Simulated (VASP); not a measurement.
Wanted: the native input for a VASP 6.6.1 run.

```
Task                   : single point
Functional             : PBE
Potentials or basis    : VASP PAW PBE potentials, release 64 (Al, N, C)
Cutoff                 : 520 eV
k mesh                 : 2 × 2 × 2, shifted
Occupations            : fermi-dirac, width 0.01 eV
Spin                   : no spin polarisation
Dipole correction      : no
Further INCAR settings : LREAL = Auto; ALGO = Normal; EDIFF = 1e-06; NBANDS = 88; ISYM = -1
```

The structure of Al16CN16 (a cell with a defect) lies in POSCAR:

```
Al16CN16
1.0
    6.2595139100      0.0000000600      0.0000000000
   -3.1297570100      5.4208980300      0.0000000000
    0.0000000000      0.0000000000     10.0348065900
Al N C
16 16 1
Direct
    0.3348304700      0.1764320300      0.2534812300
    0.1764725000      0.3346392000      0.5050632000
    0.3439812700      0.1668758600      0.7566881700
    0.1757248500      0.3353364400      1.0018847600
    0.3087377800      0.6724282300      0.2607336400
    0.1805536800      0.8409202200      0.5069004700
    0.3413335200      0.6648204200      0.7518757700
    0.1794468500      0.8330622200      1.0048993300
    0.8385610000      0.2023074400      0.2607427700
    0.6701893300      0.3305615900      0.5068950300
    0.8460374500      0.1694299100      0.7519644000
    0.6780764900      0.3316461800      1.0048817800
    0.8435503700      0.6675707400      0.2695625200
    0.6763399600      0.8348497700      0.5060545600
    0.8486678100      0.6621610900      0.7473279100
    0.6843912400      0.8260243700      0.9767715700
    0.3399547200      0.1710913400      0.4431203400
    0.1656304300      0.3454377200      0.1941910600
    0.3427972400      0.1683503600      0.9457012100
    0.1792557000      0.3314419800      0.6919460200
    0.3419290700      0.6706204100      0.4453182600
    0.1527029900      0.8416226200      0.1970295600
    0.3406066600      0.6638947800      0.9380915400
    0.1842102700      0.8366303200      0.6922862000
    0.8405645300      0.1693309300      0.4453276200
    0.6696069600      0.3584610300      0.1969239400
    0.8469959600      0.1699784900      0.9382186800
    0.6741705200      0.3265041400      0.6922577300
    0.8437079300      0.6674164000      0.4549170400
    0.5792232400      0.9320000800      0.1712451900
    0.8532390800      0.6576783400      0.9314955500
    0.6791998300      0.8316137100      0.6945683200
   -0.3003334000     -0.1892469300      0.1676426600
```

One way to write it, as run:

INCAR

```
ALGO = Normal
EDIFF = 1E-6
ENCUT = 520
GGA = PE
GGA_COMPAT = False
ISIF = 2
ISMEAR = -1
ISYM = -1
LASPH = True
LCHARG = False
LREAL = Auto
LWAVE = False
NBANDS = 88
NELM = 120
PREC = Accurate
SIGMA = 0.01
```

KPOINTS

```
explicit points
4
Reciprocal
  0.25000000   0.25000000   0.25000000 2
  0.25000000   0.25000000   0.75000000 2
  0.25000000   0.75000000   0.25000000 2
  0.25000000   0.75000000   0.75000000 2
```

Potentials or basis: VASP PAW PBE potentials, release 64 (Al, N, C).

Launch:

```sh
$ cat potpaw_PBE.64/Al/POTCAR potpaw_PBE.64/N/POTCAR potpaw_PBE.64/C/POTCAR > POTCAR
$ mpirun -np 1 vasp_std > vasp.out
```

It gave:

```
Pressure               : 6.7 GPa
Largest force          : 0.477 eV/Å
Band gap on the k mesh : 0.75 eV
```

Wall time 4 min on 1 thread of Intel(R) Xeon(R) Platinum 8488C (Sapphire Rapids) (shared host), peak memory 0.45 GiB.
